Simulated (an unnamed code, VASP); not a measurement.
**HgRuPt3: VASP beside the unnamed code**

File INCAR:

```
SYSTEM = HgRuPt3
PREC = Accurate
ENCUT = 600
EDIFF = 1E-7
ISMEAR = 0
SIGMA = 0.1
LREAL = .FALSE.
LASPH = .TRUE.
NELM = 60
ALGO = Fast
ISIF = 3
LWAVE = .FALSE.
LCHARG = .FALSE.
GGA = PE
IBRION = 2
NSW = 90
EDIFFG = -0.04
```

Contents of KPOINTS:

```
regular mesh
0
G
  4 4 4
  0 0 0
```

POSCAR

```
HgRuPt3
1.0
    4.2964348518      0.0000000000      0.0000000000
    0.0000000000      4.2964348518      0.0000000000
    0.0000000000      0.0000000000      4.2964348518
Hg Ru Pt
1 1 3
Direct
    0.0000000000      0.0000000000      0.0000000000
    0.5000000000      0.5000000000      0.5000000000
    0.0000000000      0.5000000000      0.5000000000
    0.5000000000      0.0000000000      0.5000000000
    0.5000000000      0.5000000000      0.0000000000
```

Input for the unnamed code:

```yaml
crystal:
  lattice:
    - [4.2964348518, 0.0, 0.0]
    - [0.0, 4.2964348518, 0.0]
    - [0.0, 0.0, 4.2964348518]
  atoms:
    - { symbol: Hg, position: [0.0, 0.0, 0.0] }
    - { symbol: Ru, position: [0.5, 0.5, 0.5] }
    - { symbol: Pt, position: [0.0, 0.5, 0.5] }
    - { symbol: Pt, position: [0.5, 0.0, 0.5] }
    - { symbol: Pt, position: [0.5, 0.5, 0.0] }
basis:
  ecutwfc: 420
kpoints:
  mp_grid: { grid: [4, 4, 4] }
hamiltonian:
  xc: pbe
scf:
  occupations: { method: gaussian, width: 0.1 }
  lower_state_search: "off"
output:
  forces: true
  stress: true
  eigenvalues: true
relax:
  adjacent_minimum: "off"
  f_tol: 0.04
  max_steps: 70
  cell: { stress_tol: 0.4 }
```

Alike in both runs: task relaxation of cell and atoms; functional PBE; k mesh 4 × 4 × 4; occupations gaussian, width 0.1 eV; no spin polarisation.

|  | VASP | unnamed code |
| --- | --- | --- |
| version | VASP 6.6.1 | unnamed code |
| potentials or method | VASP PAW PBE potentials, release 64 (Hg, Ru_pv, Pt), cutoff 600 eV | scalar-relativistic, plane waves, PAW |
| valence electrons in the cell | 56 | 90 |

|  | VASP | unnamed code | unnamed code less VASP |
| --- | --- | --- | --- |
| gap on the k mesh at the Fermi level, each at its own relaxed structure (eV) | none | none | - |
| relaxed volume (Å³/atom) | 22.20 | 22.15 | -0.055 |
| relaxed length of the cell vector where the two differ most in proportion (Å) | 4.806 | 4.802 | -0.0040 |

A gap of «none» marks a metal or a gap that the smearing closes. VASP's potentials hold 56 valence electrons a cell and the unnamed code's 90, so a difference there can come from the potentials and not from the codes.

The k mesh is coarse, so the values compare programs but aren't converged. Neither program's run includes spin-orbit coupling. Noted on VASP's run: the volume moved by over 15 %.

Run times:

|  | VASP | unnamed code |
| --- | --- | --- |
| wall time | not given | 27 s |
| run on | 1 core | 1 thread |
| processor | AMD EPYC 7R43 (Zen 3) | Arm Neoverse V1 |
| launch command | `mpirun -np 1 vasp_std > vasp.out` | `dft run input.yaml --threads 1 --pin off --max-ram 2560MiB --backend cpu --events-out ev --progress --plain --runs-dir out` |

Each run was timed once on a host shared with other jobs, which can slow it. The unnamed code's time covers its whole relaxation, of 8 steps. The unnamed code was a development build. These times show the scale of the cost.
